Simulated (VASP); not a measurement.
# Te2Mo in VASP: single point with LDA

Aim: the single point of Te2Mo with LDA.

All numbers are computed with VASP 6.6.1; they aren't measurements. Logs are shortened: lines on timing, memory, paths and dates and some standing lists are left out, and cuts for length are marked.

## (1) The cell of the first run

The cell holds a sheet with vacuum, 3 atoms: a = 3.520 Å, b = 3.520 Å, c = 17.620 Å, α = 90.00°, β = 90.00°, γ = 120.00°.

## (2) Single point, LDA

Input file INCAR:

```
  PREC = Accurate
  ENCUT = 400
  EDIFF = 1E-6
  ISMEAR = 0
  SIGMA = 0.03
  LREAL = F
  LASPH = T
  NELM = 120
  ALGO = Normal
  ISIF = 2
  LWAVE = F
  LCHARG = F
  LDIPOL = T
  IDIPOL = 3
  DIPOL = 0.5 0.5 0.500
  GGA = CA
  NBANDS = 20
  GGA_COMPAT = F
  NELMDL = -8
```

Input file KPOINTS:

```
Automatic mesh
0
Gamma
  12 12 1
```

Input file POSCAR:

```
Te2Mo
1.0
    3.5200000000      0.0000000000      0.0000000000
   -1.7600000000      3.0484094213      0.0000000000
    0.0000000000      0.0000000000     17.6200000000
Te Mo
2 1
Direct
    0.6666670000      0.3333330000      0.3972758229
    0.6666670000      0.3333330000      0.6027241771
    0.3333330000      0.6666670000      0.5000000000
```

Potentials or basis: VASP PAW LDA potentials, release 64 (Te, Mo_sv).

Run with:

```sh
> cat potpaw_LDA.64/Te/POTCAR potpaw_LDA.64/Mo_sv/POTCAR > POTCAR
> mpirun -np 1 vasp_std > vasp.out
```

OUTCAR:

```text
PREC = Accurate
   ENCUT = 400
   EDIFF = 1E-6
   ISMEAR = 0
   LREAL = F
   LASPH = T
   NELM = 120
   ISIF = 2
   GGA = CA
   NELMDL = -8

 ion  position               nearest neighbor table
   1  0.667  0.333  0.397-   3 2.72   3 2.72   3 2.72   2 3.62
   2  0.667  0.333  0.603-   3 2.72   3 2.72   3 2.72   1 3.62
   3  0.333  0.667  0.500-   1 2.72   2 2.72   1 2.72   2 2.72   1 2.72   2 2.72

  LATTYP: Found a hexagonal cell.
 ALAT       =     3.5200000000
 C/A-ratio  =     5.0056818182

  Lattice vectors:

 A1 = (   3.5200000000,   0.0000000000,   0.0000000000)
 A2 = (  -1.7600000000,   3.0484094213,   0.0000000000)
 A3 = (   0.0000000000,   0.0000000000,  17.6200000000)

Analysis of symmetry for initial positions (statically):
=====================================================================
 Subroutine PRICEL returns:
 Original cell was already a primitive cell.

 Routine SETGRP: Setting up the symmetry group for a
 hexagonal supercell.

 Subroutine GETGRP returns: Found 12 space group operations
 (whereof 12 operations were pure point group operations)
 out of a pool of 24 trial point group operations.

The static configuration has the point symmetry D_3h.

Analysis of symmetry for dynamics (positions and initial velocities):
=====================================================================
 Subroutine PRICEL returns:
 Original cell was already a primitive cell.

 Routine SETGRP: Setting up the symmetry group for a
 hexagonal supercell.

 Subroutine GETGRP returns: Found 12 space group operations
 (whereof 12 operations were pure point group operations)
 out of a pool of 24 trial point group operations.

The dynamic configuration has the point symmetry D_3h.

 Subroutine INISYM returns: Found 12 space group operations
 (whereof 12 operations are pure point group operations),
 and found     1 'primitive' translations

----------------------------------------------------------------------------------------

                                     Primitive cell

  volume of cell :     189.0697

  direct lattice vectors                    reciprocal lattice vectors
     3.520000000  0.000000000  0.000000000     0.284090909  0.164019963  0.000000000
    -1.760000000  3.048409421  0.000000000     0.000000000  0.328039926  0.000000000
     0.000000000  0.000000000 17.620000000     0.000000000  0.000000000  0.056753689

  length of vectors
     3.520000000  3.520000000 17.620000000     0.328039926  0.328039926  0.056753689

  position of ions in fractional coordinates (direct lattice)
     0.666667000  0.333333000  0.397275823
     0.666667000  0.333333000  0.602724177
     0.333333000  0.666667000  0.500000000

  ion indices of the primitive-cell ions
   primitive index   ion index
                 1           1
                 2           2
                 3           3

----------------------------------------------------------------------------------------

 KPOINTS: Automatic mesh

Automatic generation of k-mesh.
 Grid dimensions read from file:
 generate k-points for:   12   12    1

 Generating k-lattice:

  Cartesian coordinates                     Fractional coordinates (reciprocal lattice)
     0.023674242  0.013668330  0.000000000     0.083333333  0.000000000  0.000000000
     0.000000000  0.027336660  0.000000000     0.000000000  0.083333333  0.000000000
     0.000000000  0.000000000  0.056753689     0.000000000  0.000000000  1.000000000

  Length of vectors
     0.027336660  0.027336660  0.056753689

  Shift w.r.t. Gamma in fractional coordinates (k-lattice)
     0.000000000  0.000000000  0.000000000

 Subroutine IBZKPT returns following result:
 ===========================================

 Found     19 irreducible k-points:

 Following reciprocal coordinates:
            Coordinates               Weight
  0.000000  0.000000  0.000000      1.000000
  0.083333 -0.000000  0.000000      6.000000
  0.166667 -0.000000  0.000000      6.000000
  0.250000  0.000000  0.000000      6.000000
  0.333333 -0.000000  0.000000      6.000000
  0.416667 -0.000000  0.000000      6.000000
[... 11 lines left out ...]
  0.333333  0.250000  0.000000     12.000000
  0.333333  0.333333  0.000000      2.000000
   k-points           NKPTS =     19   k-points in BZ     NKDIM =     19   number of bands    NBANDS=     20
   number of dos      NEDOS =    301   number of ions     NIONS =      3
   total plane-waves  NPLWV =  69120
   dimension x,y,z NGX =    24 NGY =   24 NGZ =  120
   dimension x,y,z NGXF=    48 NGYF=   48 NGZF=  240
   ions per type =               2   1
   NGX,Y,Z   is equivalent  to a cutoff of  11.33, 11.33, 11.32 a.u.
   NGXF,Y,Z  is equivalent  to a cutoff of  22.67, 22.67, 22.64 a.u.
 SYSTEM =  unknown system
   PREC   = accura    normal or accurate (medium, high low for compatibility)
   ISTART =      0    job   : 0-new  1-cont  2-samecut
   ICHARG =      2    charge: 1-file 2-atom 10-const
   ISPIN  =      1    spin polarized calculation?
   LNONCOLLINEAR =      F non collinear calculations
   LSORBIT =      F    spin-orbit coupling
   LASPH  =      T    aspherical Exc in radial PAW
   ENCUT  =  400.0 eV  29.40 Ry    5.42 a.u.   5.74  5.74 28.73*2*pi/ulx,y,z
   NELM   =    120;   NELMIN=  2; NELMDL= -8     # of ELM steps
   EDIFF  = 0.1E-05   stopping-criterion for ELM
   LREAL  =      F    real-space projection
   EDIFFG = 0.1E-04   stopping-criterion for IOM
   NSW    =      0    number of steps for IOM
   IBRION =     -1    ionic relax: 0-MD 1-quasi-New 2-CG
   NFREE  =      0    steps in history (QN), initial steepest desc. (CG)
   ISIF   =      2    stress and relaxation
   ISYM   =      2    0-nonsym 1-usesym 2-fastsym
   POTIM  = 0.5000    time-step for ionic-motion
   TEBEG  =    0.0;   TEEND  =   0.0 temperature during run
   PSTRESS=    0.0 pullay stress
   NELECT =      26.0000    total number of electrons
   NUPDOWN=      -1.0000    fix difference up-down
   EMIN   =  10.00;   EMAX   =-10.00  energy-range for DOS
   EFERMI =   0.00;   METHOD = LEGACY
   ISMEAR =     0;   SIGMA  =   0.03  broadening in eV -4-tet -1-fermi 0-gaus
   EFERMI_NEDOS =   21; number of points for ismear=-14 and -15
   IALGO  =     38    algorithm
   IMIX   =      4    mixing-type and parameters
     AMIX     =   0.40;   BMIX     =  1.00
     AMIX_MAG =   1.60;   BMIX_MAG =  1.00
  volume/ion in A,a.u.               =      63.02       425.30
  Fermi-wavevector in a.u.,A,eV,Ry     =   0.845004  1.596826  9.714987  0.714031
  Thomas-Fermi vector in A             =   1.960123
   LORBIT       =      0    0 simple, 1 ext, 2 COOP (PROOUT), +10 PAW based schemes
   GGA     = CA    functional components
   LHFCALC =     F    Hartree Fock is set to
   AEXX    =    0.0000 exact exchange contribution
   IVDW    =     0    specifies the selected vdW correction
   LEPSILON=     F    determine dielectric tensor
   LRPA    =     F    only Hartree local field effects (RPA)
 non-spin polarized calculation
 Gauss-broadening in eV      SIGMA  =   0.03
  energy-cutoff  :      400.00
  volume of cell :      189.07
 maximum number of plane-waves:      3454
 NGX is ok and might be reduce to    24

 number of electron      26.0000001 magnetization

 dipolmoment           0.000000      0.000000     -0.000000 electrons x Angstroem

 Free energy of the ion-electron system (eV)
  ---------------------------------------------------
  ext. energy  EPLUGINS =         0.00000000
  ---------------------------------------------------
  free energy    TOTEN  =       -20.44060268 eV

  energy without entropy =      -20.44060268  energy(sigma->0) =      -20.44060268

 E-fermi :   0.3006     XC(G=0):  -4.8652

 val. band max:        0.0010802282   @ k =   0.3333   0.3333   0.0000
 cond. band min:       1.1443345499   @ k =   0.3333   0.3333   0.0000
 fundamental gap:      1.1432543218
 Fermi energy:         0.3005587768

 k-point     1 :       0.0000    0.0000    0.0000
  band No.  band energies     occupation
      1     -60.2941      2.00000
      2     -34.6548      2.00000
      3     -34.5121      2.00000
      4     -34.5121      2.00000
      5     -12.6543      2.00000
      6     -11.7138      2.00000
[... 12 lines left out ...]
     19       4.8121      0.00000
     20       5.6732      0.00000

 k-point     2 :       0.0833   -0.0000    0.0000
  band No.  band energies     occupation
      1     -60.2934      2.00000
      2     -34.6530      2.00000
      3     -34.5211      2.00000
      4     -34.5142      2.00000
      5     -12.5571      2.00000
      6     -11.6464      2.00000
[... 12 lines left out ...]
     19       4.9309      0.00000
     20       5.8524      0.00000

 k-point     3 :       0.1667   -0.0000    0.0000
  band No.  band energies     occupation
      1     -60.2916      2.00000
      2     -34.6476      2.00000
      3     -34.5453      2.00000
      4     -34.5199      2.00000
      5     -12.2746      2.00000
      6     -11.4506      2.00000
[... 12 lines left out ...]
     19       5.2685      0.00000
     20       6.1698      0.00000

 k-point     4 :       0.2500    0.0000    0.0000
  band No.  band energies     occupation
      1     -60.2891      2.00000
      2     -34.6402      2.00000
      3     -34.5780      2.00000
      4     -34.5276      2.00000
      5     -11.8378      2.00000
      6     -11.1502      2.00000
[... 314 lines left out ...]
 k-point    18 :       0.3333    0.2500    0.0000
  band No.  band energies     occupation
      1     -60.2832      2.00000
      2     -34.6229      2.00000
      3     -34.6208      2.00000
      4     -34.5800      2.00000
      5     -10.4174      2.00000
      6     -10.1946      2.00000
[... 12 lines left out ...]
     19       5.9526      0.00000
     20       7.0726      0.00000

 k-point    19 :       0.3333    0.3333    0.0000
  band No.  band energies     occupation
      1     -60.2828      2.00000
      2     -34.6218      2.00000
      3     -34.6115      2.00000
      4     -34.5946      2.00000
      5     -10.3185      2.00000
      6     -10.1257      2.00000
[... 12 lines left out ...]
     19       5.1299      0.00000
     20       7.2647      0.00000

------------------------ aborting loop because EDIFF is reached ----------------------------------------

 vacuum level on the upper side and lower side of the slab       (xc-potential included)        -0.138        -0.138

  FORCE on cell =-STRESS in cart. coord.  units (eV):
  Direction    XX          YY          ZZ          XY          YZ          ZX
  --------------------------------------------------------------------------------------
  -------------------------------------------------------------------------------------
  Total       -1.7450548     -1.7450548     -1.6766681     -0.0000000      0.0000000      0.0000000
  in kB      -14.7876029    -14.7876029    -14.2080940     -0.0000000      0.0000000      0.0000000
  external PRESSURE =     -14.5944333 kB  Pullay stress =       0.0000000 kB

 VOLUME and BASIS-vectors are now :
 -----------------------------------------------------------------------------
  energy-cutoff  :      400.00
  volume of cell :      189.07
      direct lattice vectors                 reciprocal lattice vectors
     3.520000000  0.000000000  0.000000000     0.284090909  0.164019963  0.000000000
    -1.760000000  3.048409421  0.000000000     0.000000000  0.328039926  0.000000000
     0.000000000  0.000000000 17.620000000     0.000000000  0.000000000  0.056753689

 POSITION                                       TOTAL-FORCE (eV/Angst)
 -----------------------------------------------------------------------------------
      1.76000      1.01614      7.00000         0.000000     -0.000000      0.439234
      1.76000      1.01614     10.62000         0.000000     -0.000000     -0.439234
     -0.00000      2.03227      8.81000        -0.000000      0.000000      0.000000
 -----------------------------------------------------------------------------------
    total drift:                                0.002454     -0.001417      0.000000

  FREE ENERGIE OF THE ION-ELECTRON SYSTEM (eV)
  ---------------------------------------------------
  free  energy   TOTEN  =       -20.4406026783 eV

  energy  without entropy=      -20.4406026783  energy(sigma->0) =      -20.44060268

 vacuum level on the upper side and lower side of the slab         5.033         5.033
```

Wall time 59 s (1 thread of Intel Xeon 8481C, shared host); peak memory 0.22 GiB.

Results:

| Quantity | Value |
| --- | --- |
| Free energy | -20.4406 eV |
| Largest force | 0.439 eV/Å |
| Band gap on the k mesh | 1.14 eV |

Forces in eV/Å, atoms in the order of the input:
```
Te   0.000  0.000  0.439
Te   0.000  0.000 -0.439
Mo   0.000  0.000  0.000
```

Levels at points of the mesh, in eV from the valence-band top:
```
           k point  band 9  band 10  band 11  band 12  band 13  band 14  band 15  band 16  band 17  band 18
(0.00, 0.00, 0.00)   -1.62    -1.62    -0.84    -0.84    -0.51     3.16     3.16     3.44     3.44     4.31
(0.50, 0.00, 0.00)   -3.29    -2.27    -1.64    -0.73    -0.23     1.47     1.78     3.30     3.73     3.95
```

Caveat: spin-orbit coupling is left out, which moves the levels of the heavy elements.
